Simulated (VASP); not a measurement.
# Na4BI (Immm) in VASP: a series of runs, part 2 of 2

VASP 6.6.1. The steps go on from the part before.

## Step 3: Single point, PBE

This run uses another cell than the first one, of 29.40 Å³/atom.

INCAR reads:

```
SYSTEM = Na4BI
  ALGO = Normal
  EDIFF = 1E-6
  ENCUT = 520
  GGA = PE
  ISIF = 2
  ISMEAR = 0
  LASPH = .TRUE.
  LCHARG = .FALSE.
  LREAL = .FALSE.
  LWAVE = .FALSE.
  NBANDS = 28
  NELM = 60
  PREC = Accurate
  SIGMA = 0.1
```

KPOINTS reads:

```
k-points
0
G
  4 4 4
  0 0 0
```

POSCAR reads:

```
Na4BI
1.0
   -2.0273141107      6.0434809196      3.5989255641
    2.0273141107     -6.0434809196      3.5989255641
    2.0273141107      6.0434809196     -3.5989255641
Na B I
4 1 1
Direct
    0.6677138417      0.2934410391      0.3742728026
    0.0808317635      0.7065589609      0.3742728026
    0.9191682365      0.2934410391      0.6257271974
    0.3322861583      0.7065589609      0.6257271974
    0.0000000000      0.0000000000      0.0000000000
    0.5000000000      0.5000000000      0.0000000000
```

Potentials or basis: VASP PAW PBE potentials, release 64 (Na_pv, B, I).

The run is started by

```bash
> cat potpaw_PBE.64/Na_pv/POTCAR potpaw_PBE.64/B/POTCAR potpaw_PBE.64/I/POTCAR > POTCAR
> mpirun -np 1 vasp_std > vasp.out
```

It took 3.6 min on 1 thread of Oxide Virtual Turin-like, shared host; peak memory 0.39 GiB.

It converged, with:

- Free energy: -11.8103 eV
- Pressure: 0.1 GPa
- Largest force: 0.004 eV/Å
- Band gap on the k mesh: zero (bands 19 and 20 overlap by 1.02 eV)

Forces in eV/Å, atoms in the order of the input:
```
Na   0.000  0.004 -0.002
Na   0.000  0.004  0.002
Na   0.000 -0.004 -0.002
Na   0.000 -0.004  0.002
B    0.000  0.000  0.000
I    0.000  0.000  0.000
```

Stress tensor (GPa, compression positive):
```
-0.03  0.00  0.00
 0.00  0.38  0.00
 0.00  0.00  0.04
```

Levels at points of the mesh, in eV from the Fermi level:
```
           k point  band 16  band 17  band 18  band 19  band 20  band 21  band 22  band 23
(0.00, 0.00, 0.00)    -4.20    -2.82    -1.05    -0.59     0.74     1.03     1.41     3.05
(0.50, 0.00, 0.00)    -3.50    -2.81    -1.59    -0.50     0.31     1.18     1.33     3.15
(0.00, 0.50, 0.00)    -3.76    -3.11    -1.54    -0.20     0.15     1.85     1.86     1.94
(0.50, 0.50, 0.00)    -4.09    -3.77    -1.24     0.07     0.60     1.40     1.87     2.32
(0.50, 0.50, 0.50)    -4.49    -2.82    -1.19     0.82     1.41     1.53     1.67     2.09
```

Caveat: the k points lie up to 0.41 Å⁻¹ apart, too coarse for converged energies and pressures of a metal; spin-orbit coupling is left out, which moves the levels of the heavy elements.

## Step 4: Single point, PBE

This run uses another cell than the first one, of 30.91 Å³/atom.

INCAR reads:

```
SYSTEM = Na4BI
PREC = Accurate
ENCUT = 520
EDIFF = 1E-7
ISMEAR = 0
SIGMA = 0.1
LREAL = .False.
LASPH = .True.
NELM = 80
ALGO = Normal
ISIF = 2
LWAVE = .False.
LCHARG = .False.
GGA = PE
NBANDS = 28
```

KPOINTS reads:

```
regular mesh
0
Gamma
  6 6 6
  0 0 0
```

POSCAR reads:

```
Na4BI
1.0
   -1.8929498516      3.7372624411      6.5545717473
    1.8929498516     -3.7372624411      6.5545717473
    1.8929498516      3.7372624411     -6.5545717473
Na B I
4 1 1
Direct
    0.0867902946      0.3802263055      0.7065639891
    0.6736623164      0.3802263055      0.2934360109
    0.3263376836      0.6197736945      0.7065639891
    0.9132097054      0.6197736945      0.2934360109
    0.0000000000      0.0000000000      0.0000000000
    0.5000000000      0.0000000000      0.5000000000
```

Potentials or basis: VASP PAW PBE potentials, release 64 (Na_pv, B, I).

The run is started by

```bash
> cat potpaw_PBE.64/Na_pv/POTCAR potpaw_PBE.64/B/POTCAR potpaw_PBE.64/I/POTCAR > POTCAR
> mpirun -np 1 vasp_std > vasp.out
```

OUTCAR:

```text
SYSTEM = Na4BI
   PREC = Accurate
   ENCUT = 520
   EDIFF = 1E-7
   ISMEAR = 0
   LREAL = .False.
   LASPH = .True.
   NELM = 80
   ISIF = 2
   GGA = PE

 ion  position               nearest neighbor table
   1  0.087  0.380  0.707-
   2  0.674  0.380  0.293-
   3  0.326  0.620  0.707-
   4  0.913  0.620  0.293-
   5  0.000  0.000  0.000-
[... 952 lines left out ...]
  Direction    XX          YY          ZZ          XY          YZ          ZX
  --------------------------------------------------------------------------------------
  -------------------------------------------------------------------------------------
  Total       -0.0620143     -0.0519073      0.1063241      0.0000000      0.0000000      0.0000000
  in kB       -0.5356799     -0.4483756      0.9184281      0.0000000      0.0000000      0.0000000
  external PRESSURE =      -0.0218758 kB  Pullay stress =       0.0000000 kB

 VOLUME and BASIS-vectors are now :
 -----------------------------------------------------------------------------
  energy-cutoff  :      520.00
  volume of cell :      185.48
      direct lattice vectors                 reciprocal lattice vectors
    -1.892949852  3.737262441  6.554571747     0.000000000  0.133787768  0.076282634
     1.892949852 -3.737262441  6.554571747     0.264138006  0.000000000  0.076282634
     1.892949852  3.737262441 -6.554571747     0.264138006  0.133787768  0.000000000

 POSITION                                       TOTAL-FORCE (eV/Angst)
 -----------------------------------------------------------------------------------
      1.89295      1.54397     -1.57013         0.000000      0.000463     -0.007841
      0.00000      2.19329      4.98444        -0.000000     -0.000463     -0.007841
      1.89295      1.54397      1.57013        -0.000000      0.000463      0.007841
     -0.00000      2.19329      8.12470        -0.000000     -0.000463      0.007841
      0.00000      0.00000      0.00000         0.000000      0.000000     -0.000000
      0.00000      3.73726      0.00000         0.000000      0.000000     -0.000000
 -----------------------------------------------------------------------------------
    total drift:                                0.000000      0.000000     -0.000000

  FREE ENERGIE OF THE ION-ELECTRON SYSTEM (eV)
  ---------------------------------------------------
  free  energy   TOTEN  =       -11.9499374321 eV

  energy  without entropy=      -11.9308333774  energy(sigma->0) =      -11.94038540
```

Run time: 11 min. Hardware: 1 thread of Oxide Virtual Turin-like, shared host; peak memory 0.55 GiB.

What came out:

```
Free energy            : -11.9499 eV
Pressure               : 0.0 GPa
Largest force          : 0.008 eV/Å
Band gap on the k mesh : zero (bands 19 and 20 overlap by 0.74 eV)
```

Forces on the atoms (eV/Å):
```
Na   0.000  0.000 -0.008
Na   0.000  0.000 -0.008
Na   0.000  0.000  0.008
Na   0.000  0.000  0.008
B    0.000  0.000  0.000
I    0.000  0.000  0.000
```

Caveat: spin-orbit coupling is left out, which moves the levels of the heavy elements.

## Step 5: Summary

```csv
cell,k mesh,gap on the mesh (eV),pressure (GPa),largest force (eV/Å)
"a = 5.924 Å, angles 111.4, 110.5, 106.6°, 6 atoms, atomic positions A",4 × 4 × 4,none,4.6,0.68
"a = 7.320 Å, angles 147.8, 68.7, 121.1°, 6 atoms, atomic positions B",4 × 4 × 4,none,0.1,-
"a = 7.779 Å, angles 151.8, 122.6, 65.2°, 6 atoms, atomic positions C",6 × 6 × 6,none,0.0,0.01
```

Alike in all rows: task single point; level PBE; potentials or basis VASP PAW PBE potentials, release 64 (Na_pv, B, I); no spin polarisation; cutoff (eV) 520; smearing gaussian 0.1 eV.

Caveats: some runs use coarse meshes; spin-orbit coupling is left out, which moves the levels of the heavy elements; the stress differs along the axes, from -1 to 9 GPa (at least some runs).

Absolute energies hang on the potentials; compare differences alone.
